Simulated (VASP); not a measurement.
Sc7As, 8 atoms in the cell. The structure is cubic, space group Fm-3m (No. 225). Conventional cell: a = 8.994 Å, b = 8.994 Å, c = 8.994 Å, α = 90.00°, β = 90.00°, γ = 90.00°. Sc (site symmetry m-3m) has 12 Sc at 3.18 Å within 4.2 Å. Sc (site symmetry mmm) has 10 Sc at 3.18 Å and 2 As at 3.18 Å within 4.2 Å. As (site symmetry m-3m) has 12 Sc at 3.18 Å within 4.2 Å. 

| Item | Value |
| --- | --- |
| Program | VASP 6.6.1 |
| Task | single point |
| Functional | PBE |
| Potentials or basis | VASP PAW PBE potentials, release 64 (Sc_sv, As) |
| Cutoff | 520 eV |
| k mesh | 3 × 3 × 3 |
| Occupations | gaussian, width 0.2 eV |
| Spin | no spin polarisation |
| Dipole correction | no |
| Further INCAR settings | ALGO = Normal; EDIFF = 1e-07; NBANDS = 51 |

Potentials or basis: VASP PAW PBE potentials, release 64 (Sc_sv, As).

Run with:

```bash
$ cat potpaw_PBE.64/Sc_sv/POTCAR potpaw_PBE.64/As/POTCAR > POTCAR
$ mpirun -np 1 vasp_std > vasp.out
```

Hardware: 1 thread of Intel(R) Xeon(R) 6975P-C (Granite Rapids), on a shared host.

How long does it take, and how much memory?

Wall time 35 s on 1 thread of Intel(R) Xeon(R) 6975P-C (Granite Rapids), with other jobs on the host, peak memory 0.31 GiB. Counts: scf iterations 17, k points 4.
